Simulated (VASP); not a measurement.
Input of a VASP 6.6.1 run:

File POSCAR:

```
Li2IF
1.0
    3.8884201601      0.0000000000      0.0000000000
    0.0000000000      3.8884201601      0.0000000000
    0.0000000000      0.0000000000      5.1775287261
F Li I
1 2 1
Direct
    0.0000000000      0.0000000000      0.0000000000
    0.0000000000      0.0000000000      0.5000000000
    0.5000000000      0.5000000000      0.0000000000
    0.5000000000      0.5000000000      0.5000000000
```

Contents of INCAR.step1:

```
ALGO = Normal
EDIFF = 1E-5
ENCUT = 830
GGA = PE
GGA_COMPAT = False
ISMEAR = 0
LASPH = True
LCHARG = False
LREAL = False
LWAVE = True
NBANDS = 18
NELM = 120
PREC = Accurate
SIGMA = 0.01
```

INCAR.step2

```
ALGO = Normal
EDIFF = 1E-6
ENCUT = 830
GGA_COMPAT = False
ISIF = 2
ISMEAR = 0
ISTART = 1
LASPH = True
LCHARG = True
LELF = True
LMIXTAU = True
LREAL = False
LVHAR = True
LWAVE = False
METAGGA = R2SCAN
NBANDS = 18
NELM = 120
PREC = Accurate
SIGMA = 0.01
```

The input KPOINTS:

```
k-points
0
Gamma
  6 6 4
```

Potentials or basis: VASP PAW PBE potentials, release 64 (F, Li_sv, I).

The run is started by

```sh
$ cat potpaw_PBE.64/F/POTCAR potpaw_PBE.64/Li_sv/POTCAR potpaw_PBE.64/I/POTCAR > POTCAR
$ cp INCAR.step1 INCAR
$ mpirun -np 1 vasp_std > vasp.out
$ cp INCAR.step2 INCAR
$ mpirun -np 1 vasp_std > vasp.out
```

Problem. Predict the band gap on the k mesh.

Solution. 4.76 eV.

Problem. Estimate the pressure.

Solution. -0.2 GPa.

Stress tensor (GPa, compression positive):
```
-0.20  0.00  0.00
 0.00 -0.20  0.00
 0.00  0.00 -0.31
```

Caveat: the PAW data sets were made with another functional, which shifts forces and pressure a little; spin-orbit coupling is left out, which moves the levels of the heavy elements. A k mesh can miss the band edges.

Timing: the r2SCAN single point behind this (4 atoms in its input) took 5.1 min on one MPI rank of Intel Xeon 8481C. The host was shared with other jobs.
